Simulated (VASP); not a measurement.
# SrTiO3 (C2/m) in VASP: single point with PBE

Aim: the single point of SrTiO3 with PBE.

Program: VASP 6.6.1. These are calculated values, not measurements. Logs are shortened: lines on timing, memory, paths and dates and some standing lists are left out, and cuts for length are marked.

## Step 1: The cell of the first run

The structure is monoclinic, space group C2/m (No. 12). Conventional cell: a = 7.467 Å, b = 7.778 Å, c = 5.189 Å, α = 90.00°, β = 132.54°, γ = 90.00°. Sr (site symmetry m) has 12 O at 2.49 to 2.87 Å and 8 Ti at 3.24 to 3.37 Å within 3.4 Å. Ti (site symmetry -1) has 6 O at 1.87 to 1.95 Å within 2.5 Å. Within 2.8 Å of O (site symmetry 2) lie 2 Ti at 1.91 Å and 8 O at 2.60 to 2.76 Å and 4 Sr at 2.70 Å. Within 2.9 Å of O (site symmetry m) lie 2 Ti at 1.95 Å and 4 Sr at 2.49 to 2.87 Å and 8 O at 2.70 to 2.74 Å. Within 2.9 Å of O (site symmetry 2) lie 2 Ti at 1.87 Å and 8 O at 2.60 to 2.76 Å and 4 Sr at 2.61 to 2.85 Å.

## Step 2: Single point, PBE

File INCAR:

```
PREC = Accurate ; ENCUT = 520
EDIFF = 1E-6 ; ISMEAR = 0
SIGMA = 0.05 ; LREAL = False
LASPH = True ; NELM = 60
ALGO = Normal ; ISIF = 2
LWAVE = False ; LCHARG = True
GGA = PE ; LELF = True
LVHAR = True ; NBANDS = 51
```

File KPOINTS:

```
Automatic mesh
0
Gamma
  8 8 8
```

File POSCAR:

```
SrTiO3
1.0
   -2.8287365685      2.6708674721      3.8283255864
    2.6708674721     -2.8287365685      3.8283255864
    2.7176334566      2.7176334566     -3.9394286984
Sr Ti O
2 2 6
Direct
    0.7500000000      0.2500000000      0.5000000000
    0.2500000000      0.7500000000      0.5000000000
    0.0000000000      0.0000000000      0.0000000000
    0.5000000000      0.5000000000      0.0000000000
    0.2500000000      0.2500000000      0.0000000000
    0.7500000000      0.7500000000      0.0000000000
    0.7280787197      0.2280787197      0.9561574394
    0.2280787197      0.2719212803      0.5000000000
    0.2719212803      0.7719212803      0.0438425606
    0.7719212803      0.7280787197      0.5000000000
```

Potentials or basis: VASP PAW PBE potentials, release 64 (Sr_sv, Ti_sv, O).

Started as:

```console
$ cat potpaw_PBE.64/Sr_sv/POTCAR potpaw_PBE.64/Ti_sv/POTCAR potpaw_PBE.64/O/POTCAR > POTCAR
$ mpirun -np 1 vasp_std > vasp.out
```

OUTCAR:

```text
PREC = Accurate
   ENCUT = 520
   EDIFF = 1E-6
   ISMEAR = 0
   LREAL = False
   LASPH = True
   NELM = 60
   ISIF = 2
   GGA = PE

 ion  position               nearest neighbor table
   1  0.750  0.250  0.500-   9 2.49   8 2.61  10 2.61   7 2.64   5 2.70   6 2.70   6 2.70   5 2.70
                             9 2.71   8 2.85  10 2.85   7 2.87   4 3.24   3 3.24   3 3.24   4 3.24
   2  0.250  0.750  0.500-   7 2.49   8 2.61  10 2.61   9 2.64   5 2.70   6 2.70   5 2.70   6 2.70
                             7 2.71   8 2.85  10 2.85   9 2.87   3 3.24   4 3.24   4 3.24   3 3.24
   3  0.000  0.000  0.000-   8 1.87  10 1.87   5 1.91   6 1.91   9 1.95   7 1.95   1 3.24   2 3.24
                             1 3.24   2 3.24   2 3.37   2 3.37   1 3.37   1 3.37
   4  0.500  0.500  0.000-  10 1.87   8 1.87   5 1.91   6 1.91   7 1.95   9 1.95   2 3.24   1 3.24
                             2 3.24   1 3.24   2 3.37   2 3.37   1 3.37   1 3.37
   5  0.250  0.250  0.000-   3 1.91   4 1.91   1 2.70   2 2.70   2 2.70   1 2.70
   6  0.750  0.750  0.000-   3 1.91   4 1.91   1 2.70   2 2.70   1 2.70   2 2.70
   7  0.728  0.228  0.956-   3 1.95   4 1.95   2 2.49   1 2.64   2 2.71   1 2.87
   8  0.228  0.272  0.500-   4 1.87   3 1.87   1 2.61   2 2.61   1 2.85   2 2.85
   9  0.272  0.772  0.044-   3 1.95   4 1.95   1 2.49   2 2.64   1 2.71   2 2.87
  10  0.772  0.728  0.500-   3 1.87   4 1.87   1 2.61   2 2.61   1 2.85   2 2.85

  Warning from LATTYP: Got some problem with cell dimensions!
  Tried to take original basis but could not verify dimensions!
  LATTYP: Found a base centered monoclinic cell.
 ALAT       =     7.4666746976
 B/A-ratio  =     1.0416436951
 C/A-ratio  =     0.6949134296
 COS(beta)  =    -0.6760521138

  Lattice vectors:

 A1 = (  -5.3885009287,   0.1111031119,   0.1111031120)
 A2 = (   0.1111031119,  -5.3885009287,   0.1111031120)
 A3 = (   2.5597643602,   2.5597643602,   3.7172224744)

Analysis of symmetry for initial positions (statically):
=====================================================================
 Subroutine PRICEL returns:
 Original cell was already a primitive cell.

 Routine SETGRP: Setting up the symmetry group for a
 base centered monoclinic supercell.

 Subroutine GETGRP returns: Found  4 space group operations
 (whereof  2 operations were pure point group operations)
 out of a pool of  4 trial point group operations.

The static configuration has the point symmetry S_2 .
 The point group associated with its full space group is C_2h.

Analysis of symmetry for dynamics (positions and initial velocities):
=====================================================================
 Subroutine PRICEL returns:
 Original cell was already a primitive cell.

 Routine SETGRP: Setting up the symmetry group for a
 base centered monoclinic supercell.

 Subroutine GETGRP returns: Found  4 space group operations
 (whereof  2 operations were pure point group operations)
 out of a pool of  4 trial point group operations.

The dynamic configuration has the point symmetry S_2 .
 The point group associated with its full space group is C_2h.

 Subroutine INISYM returns: Found  4 space group operations
 (whereof  2 operations are pure point group operations),
 and found     1 'primitive' translations

----------------------------------------------------------------------------------------

                                     Primitive cell

  volume of cell :     111.0153

  direct lattice vectors                    reciprocal lattice vectors
    -2.828736569  2.670867472  3.828325586     0.006662326  0.188493599  0.134629235
     2.670867472 -2.828736569  3.828325586     0.188493599  0.006662326  0.134629235
     2.717633457  2.717633457 -3.939428698     0.189651972  0.189651972  0.007820700

  length of vectors
     5.458146244  5.458146244  5.503649851     0.231730996  0.231730996  0.268322389

  position of ions in fractional coordinates (direct lattice)
     0.750000000  0.250000000  0.500000000
     0.250000000  0.750000000  0.500000000
     0.000000000  0.000000000  0.000000000
     0.500000000  0.500000000  1.000000000
     0.250000000  0.250000000  1.000000000
     0.750000000  0.750000000  1.000000000
     0.728078720  0.228078720  0.956157439
     0.228078720  0.271921280  0.500000000
     0.271921280  0.771921280  0.043842561
     0.771921280  0.728078720  0.500000000

  ion indices of the primitive-cell ions
   primitive index   ion index
                 1           1
                 2           2
                 3           3
                 4           4
                 5           5
                 6           6
                 7           7
                 8           8
                 9           9
                10          10

----------------------------------------------------------------------------------------

 KPOINTS: Automatic mesh

Automatic generation of k-mesh.
 Grid dimensions read from file:
 generate k-points for:    8    8    8

 Generating k-lattice:

  Cartesian coordinates                     Fractional coordinates (reciprocal lattice)
     0.000832791  0.023561700  0.016828654     0.125000000 -0.000000000  0.000000000
     0.023561700  0.000832791  0.016828654    -0.000000000  0.125000000  0.000000000
     0.023706497  0.023706497  0.000977587    -0.000000000 -0.000000000  0.125000000

  Length of vectors
     0.028966374  0.028966374  0.033540299

  Shift w.r.t. Gamma in fractional coordinates (k-lattice)
     0.000000000  0.000000000  0.000000000

 Subroutine IBZKPT returns following result:
 ===========================================

 Found    150 irreducible k-points:

 Following reciprocal coordinates:
            Coordinates               Weight
  0.000000  0.000000  0.000000      1.000000
  0.125000  0.000000  0.000000      4.000000
  0.250000  0.000000  0.000000      4.000000
  0.375000  0.000000 -0.000000      4.000000
  0.500000  0.000000  0.000000      2.000000
  0.125000  0.125000  0.000000      2.000000
[... 16 lines left out ...]
  0.125000  0.000000  0.125000      4.000000
  0.250000  0.000000  0.125000      4.000000
 [... further k-points ...]
   k-points           NKPTS =    150   k-points in BZ     NKDIM =    150   number of bands    NBANDS=     51
   number of dos      NEDOS =    301   number of ions     NIONS =     10
   total plane-waves  NPLWV =  74088
   dimension x,y,z NGX =    42 NGY =   42 NGZ =   42
   dimension x,y,z NGXF=    84 NGYF=   84 NGZF=   84
   ions per type =               2   2   6
   NGX,Y,Z   is equivalent  to a cutoff of  12.79, 12.79, 12.69 a.u.
   NGXF,Y,Z  is equivalent  to a cutoff of  25.58, 25.58, 25.37 a.u.
 SYSTEM =  unknown system
   PREC   = accura    normal or accurate (medium, high low for compatibility)
   ISTART =      0    job   : 0-new  1-cont  2-samecut
   ICHARG =      2    charge: 1-file 2-atom 10-const
   ISPIN  =      1    spin polarized calculation?
   LNONCOLLINEAR =      F non collinear calculations
   LSORBIT =      F    spin-orbit coupling
   LASPH  =      T    aspherical Exc in radial PAW
   ENCUT  =  520.0 eV  38.22 Ry    6.18 a.u.  10.15 10.15 10.23*2*pi/ulx,y,z
   NELM   =     60;   NELMIN=  2; NELMDL= -5     # of ELM steps
   EDIFF  = 0.1E-05   stopping-criterion for ELM
   LREAL  =      F    real-space projection
   EDIFFG = 0.1E-04   stopping-criterion for IOM
   NSW    =      0    number of steps for IOM
   IBRION =     -1    ionic relax: 0-MD 1-quasi-New 2-CG
   NFREE  =      0    steps in history (QN), initial steepest desc. (CG)
   ISIF   =      2    stress and relaxation
   ISYM   =      2    0-nonsym 1-usesym 2-fastsym
   POTIM  = 0.5000    time-step for ionic-motion
   TEBEG  =    0.0;   TEEND  =   0.0 temperature during run
   PSTRESS=    0.0 pullay stress
   NELECT =      80.0000    total number of electrons
   NUPDOWN=      -1.0000    fix difference up-down
   EMIN   =  10.00;   EMAX   =-10.00  energy-range for DOS
   EFERMI =   0.00;   METHOD = LEGACY
   ISMEAR =     0;   SIGMA  =   0.05  broadening in eV -4-tet -1-fermi 0-gaus
   EFERMI_NEDOS =   21; number of points for ismear=-14 and -15
   IALGO  =     38    algorithm
   IMIX   =      4    mixing-type and parameters
     AMIX     =   0.40;   BMIX     =  1.00
     AMIX_MAG =   1.60;   BMIX_MAG =  1.00
  volume/ion in A,a.u.               =      11.10        74.92
  Fermi-wavevector in a.u.,A,eV,Ry     =   1.467722  2.773593 29.309784  2.154208
  Thomas-Fermi vector in A             =   2.583306
   LORBIT       =      0    0 simple, 1 ext, 2 COOP (PROOUT), +10 PAW based schemes
   GGA     = PE    functional components
   LHFCALC =     F    Hartree Fock is set to
   AEXX    =    0.0000 exact exchange contribution
   IVDW    =     0    specifies the selected vdW correction
   LEPSILON=     F    determine dielectric tensor
   LRPA    =     F    only Hartree local field effects (RPA)
 non-spin polarized calculation
 Gauss-broadening in eV      SIGMA  =   0.05
  energy-cutoff  :      520.00
  volume of cell :      111.02
 maximum number of plane-waves:      3017
 NGX is ok and might be reduce to    42

 number of electron      80.0000006 magnetization

 Free energy of the ion-electron system (eV)
  ---------------------------------------------------
  ext. energy  EPLUGINS =         0.00000000
  ---------------------------------------------------
  free energy    TOTEN  =       -79.29761205 eV

  energy without entropy =      -79.29761205  energy(sigma->0) =      -79.29761205

 E-fermi :   5.0539     XC(G=0): -11.6456

 val. band max:        4.7565044663   @ k =  -0.1250   0.1250   0.0000
 cond. band min:       6.6070487242   @ k =   0.0000   0.0000   0.0000
 fundamental gap:      1.8505442579
 Fermi energy:         5.0538827444

 k-point     1 :       0.0000    0.0000    0.0000
  band No.  band energies     occupation
      1     -51.4721      2.00000
      2     -51.4651      2.00000
      3     -27.9111      2.00000
      4     -27.8467      2.00000
      5     -27.8174      2.00000
      6     -27.8007      2.00000
[... 43 lines left out ...]
     50      10.6670      0.00000
     51      11.7792      0.00000
[... 1240 lines left out ...]
     50      11.9959      0.00000
     51      12.3830      0.00000

 [... further k-points ...]

------------------------ aborting loop because EDIFF is reached ----------------------------------------

  FORCE on cell =-STRESS in cart. coord.  units (eV):
  Direction    XX          YY          ZZ          XY          YZ          ZX
  --------------------------------------------------------------------------------------
  -------------------------------------------------------------------------------------
  Total       14.3630157     14.3630157     14.3294232      4.6654229      3.7980664      3.7980665
  in kB      207.2875853    207.2875853    206.8027766     67.3315590     54.8138378     54.8138399
  external PRESSURE =     207.1259824 kB  Pullay stress =       0.0000000 kB

 VOLUME and BASIS-vectors are now :
 -----------------------------------------------------------------------------
  energy-cutoff  :      520.00
  volume of cell :      111.02
      direct lattice vectors                 reciprocal lattice vectors
    -2.828736569  2.670867472  3.828325586     0.006662326  0.188493599  0.134629235
     2.670867472 -2.828736569  3.828325586     0.188493599  0.006662326  0.134629235
     2.717633457  2.717633457 -3.939428698     0.189651972  0.189651972  0.007820700

 POSITION                                       TOTAL-FORCE (eV/Angst)
 -----------------------------------------------------------------------------------
     -0.09502      2.65478      1.85861         0.105254      0.105254      0.125051
      2.65478     -0.09502      1.85861        -0.105254     -0.105254     -0.125051
      0.00000      0.00000      0.00000         0.000000      0.000000     -0.000000
     -0.07893     -0.07893      3.82833         0.000000      0.000000     -0.000000
     -0.03947     -0.03947      1.91416        -0.001475      0.001475     -0.000000
     -0.11840     -0.11840      5.74249         0.001475     -0.001475     -0.000000
      1.14811      3.89791     -0.10623         0.012494      0.012494      0.131273
      1.43991      1.19879     -0.05555         0.092200     -0.092200     -0.000000
      1.41165     -1.33815      3.82345        -0.012494     -0.012494     -0.131273
      1.11986      1.36097      3.77277        -0.092200      0.092200     -0.000000
 -----------------------------------------------------------------------------------
    total drift:                               -0.000000      0.000000      0.000000

  FREE ENERGIE OF THE ION-ELECTRON SYSTEM (eV)
  ---------------------------------------------------
  free  energy   TOTEN  =       -79.2976120539 eV

  energy  without entropy=      -79.2976120539  energy(sigma->0) =      -79.29761205
```

It took 13 min on 1 thread of Oxide Virtual Turin-like, shared host; peak memory 0.72 GiB.

What came out:

* Free energy: -79.2976 eV
* Pressure: 20.7 GPa
* Largest force: 0.194 eV/Å
* Band gap on the k mesh: 1.85 eV (least direct gap 1.86 eV)

Forces in eV/Å, atoms in the order of the input:
```
Sr   0.105  0.105  0.125
Sr  -0.105 -0.105 -0.125
Ti   0.000  0.000  0.000
Ti   0.000  0.000  0.000
O   -0.001  0.001  0.000
O    0.001 -0.001  0.000
O    0.012  0.012  0.131
O    0.092 -0.092  0.000
O   -0.012 -0.012 -0.131
O   -0.092  0.092  0.000
```

Stress tensor (GPa, compression positive):
```
20.73  6.73  5.48
 6.73 20.73  5.48
 5.48  5.48 20.68
```

Caveat: the cell stands under pressure. A k mesh can miss the band edges.
